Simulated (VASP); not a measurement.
Crystal: MoPt.

```
Mo Pt
1.0
     2.82147    0.00000    0.00000
    -1.41074    2.44347    0.00000
     0.00000    0.00000    4.52709
Mo Pt
1 1
Direct
  0.66667 0.33333 0.00000
  0.33333 0.66667 0.50000
```

* Program: VASP 6.6.1
* Task: relaxation of cell and atoms
* Functional: PBEsol
* Potentials or basis: VASP PAW PBE potentials, release 64 (Mo_sv, Pt)
* Cutoff: 500 eV
* k mesh: 8 × 8 × 5
* Occupations: fermi-dirac, width 0.05 eV
* Spin: no spin polarisation

At the start: pressure -10.9 GPa; volume 15.61 Å³/atom.

Q: How do energy, volume and symmetry change on relaxing?

A: Over 9 steps the energy falls by 26.1 meV/atom and the volume is 14.97 Å³/atom (-4.1 %); space group P-6m2 (No. 187, to 0.1 Å) before and after.

Step by step:
| step | energy change (eV) | largest force (eV/Å) | pressure (GPa) | volume (Å³) |
| --- | --- | --- | --- | --- |
| 1 | 0.0000 | 0.0000 | -10.90 | 31.21 |
| 2 | 0.3640 | 0.0000 | 45.31 | 26.65 |
| 3 | -0.0485 | 0.0000 | -0.11 | 29.96 |
| 4 | -0.0486 | 0.0000 | 0.36 | 29.91 |
| 5 | -0.0486 | 0.0000 | 0.61 | 29.89 |
| 6 | -0.0515 | 0.0000 | 0.27 | 29.91 |
| 7 | -0.0522 | 0.0000 | 0.35 | 29.90 |
| 8 | -0.0521 | 0.0000 | -0.76 | 30.02 |
| 9 | -0.0523 | 0.0000 | 0.00 | 29.94 |

Final structure:
```cif
data_structure
_symmetry_space_group_name_H-M 'P 1'
_symmetry_Int_Tables_number 1
_cell_length_a 2.7647
_cell_length_b 2.7647
_cell_length_c 4.5226
_cell_angle_alpha 90.000
_cell_angle_beta 90.000
_cell_angle_gamma 120.000
_cell_volume 29.94
loop_
_atom_site_label
_atom_site_type_symbol
_atom_site_fract_x
_atom_site_fract_y
_atom_site_fract_z
_atom_site_occupancy
Mo1 Mo 0.66667 0.33333 0.00000 1
Pt1 Pt 0.33333 0.66667 0.50000 1
```

Caveat: the PAW data sets were made with another functional, which shifts forces and pressure a little.

Cost: the PBEsol cell relaxation behind this (2 atoms in its input) took 67 s of wall time on one MPI rank of Intel Xeon 8481C. Launch command: `mpirun -np 1 vasp_std > vasp.out`. The host was shared with other jobs.
